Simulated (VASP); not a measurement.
Wanted: the native input for a VASP 6.6.1 run.

```yaml
Task: relaxation of the atoms
Functional: PBE
Dispersion: D3(BJ)
Potentials_or_basis: VASP PAW PBE potentials, release 64 (Lu, Sb)
Cutoff: 520 eV
k_mesh: 6 × 6 × 1
Occupations: gaussian, width 0.02 eV
Spin: no spin polarisation
Dipole_correction: yes
Further_INCAR_settings: ALGO = Normal; EDIFF = 1e-07; NELMDL = -8; IBRION = 2; EDIFFG = -0.01; NSW = 60
```

The structure of LuSb lies in POSCAR:

```
LuSb
1.0
    4.8588098208      0.0000000000      0.0000000000
   -2.4294049104      4.2078527370      0.0000000000
    0.0000000000      0.0000000000     28.0000000000
Lu Sb
1 1
Direct
    0.3333333333      0.6666666667      0.5001015036
    0.6666666667      0.3333333333      0.4998984964
```

This cell differs from its parent crystal: biaxial strain -0.020.

The input as run:

INCAR

```
PREC     = Accurate       # precision mode
ENCUT    = 520            # plane-wave cutoff, eV
EDIFF    = 1E-7           # SCF threshold, eV
ISMEAR   = 0              # smearing method
SIGMA    = 0.02           # smearing width, eV
LREAL    = F              # projectors in reciprocal space
LASPH    = T              # aspherical terms in the spheres
NELM     = 120            # most SCF steps
ALGO     = Normal         # electronic algorithm
ISIF     = 2              # what is computed and relaxed
LWAVE    = F              # write WAVECAR
LCHARG   = F              # write CHGCAR
LDIPOL   = T            
IDIPOL   = 3            
DIPOL    = 0.5 0.5 0.500
GGA      = PE             # functional
IVDW     = 12             # dispersion correction
IBRION   = 2              # ionic algorithm
NSW      = 60             # ionic steps
EDIFFG   = -0.01          # ionic threshold
GGA_COMPAT= F            
NELMIN   = 4            
NELMDL   = -8
```

KPOINTS

```
Automatic mesh
0
Gamma
  6 6 1
```

Potentials or basis: VASP PAW PBE potentials, release 64 (Lu, Sb).

The run is started by

```sh
$ cat potpaw_PBE.64/Lu/POTCAR potpaw_PBE.64/Sb/POTCAR > POTCAR
$ mpirun -np 1 vasp_std > vasp.out
```

It gave:

```yaml
Band_gap_on_the_k_mesh: 1.66 eV (least direct gap 1.93 eV)
Dispersion_energy_per_atom: -0.134 eV
```

Caveat: the cell differs from its parent crystal (biaxial strain -0.020); the relaxation stopped at its first step, so nothing moved; spin-orbit coupling is left out, which moves the levels of the heavy elements.

It took 3.1 min on 1 thread of Intel(R) Xeon(R) Platinum 8375C CPU @ 2.90GHz (Ice Lake), on a shared host, peak memory 0.61 GiB.
